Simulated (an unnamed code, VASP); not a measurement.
# Si4NiPt3: VASP beside the unnamed code

```
Si Ni Pt
1.0
     4.78470    0.00000    0.00000
     0.00000    4.78470    0.00000
     0.00000    0.00000    4.94292
Si Ni Pt
4 1 3
Cartesian
  0.0000 0.0000 0.7243
  2.3923 2.3923 0.8422
  2.3923 0.0000 4.1266
  0.0000 2.3923 4.1266
  0.0000 0.0000 3.3285
  2.3923 2.3923 3.3637
  2.3923 0.0000 1.6299
  0.0000 2.3923 1.6299
```

Alike in both runs: functional PBE; k mesh 8 × 8 × 8; occupations gaussian, width 0.1 eV; no spin polarisation.

The unnamed code relaxed the structure, and its values are those at the end. VASP's run is a single point on that final structure, the one shown.

|  | VASP | unnamed code |
| --- | --- | --- |
| version | VASP 6.6.1 | unnamed code |
| potentials or method | VASP PAW PBE potentials, release 64 (Si, Ni, Pt) | scalar-relativistic, plane waves, PAW |
| plane-wave cutoff (eV) | 520 | 420 |
| valence electrons in the cell | 56 | 88 |

VASP gave:

- gap on the k mesh at the Fermi level (eV): none
- pressure (GPa): -0.1
- rms of the force components (eV/Å): 0.004

Which values does the unnamed code return?

gap on the k mesh at the Fermi level (eV): none; pressure (GPa): 0.0; rms of the force components (eV/Å): 0.001.

A gap of «none» marks a metal or a gap that the smearing closes. With one functional, cell and mesh, what is left measures potentials, basis and numerics. VASP's potentials hold 56 valence electrons a cell and the unnamed code's 88, so a difference there can come from the potentials and not from the codes.

Neither program's run includes spin-orbit coupling.

Run times:

- unnamed code: 31 s of wall time on 4 threads of an Intel Xeon Platinum 8175M (Skylake/Cascade Lake), started by `dft run input.yaml --threads 4 --pin off --max-ram 8192MiB --backend cpu --events-out ev --progress --plain --runs-dir out`.

Each time is that of a single run on a shared host, so it is rough. The unnamed code's time covers its whole relaxation, of 2 steps. The unnamed code was a development build. These times show the scale of the cost.
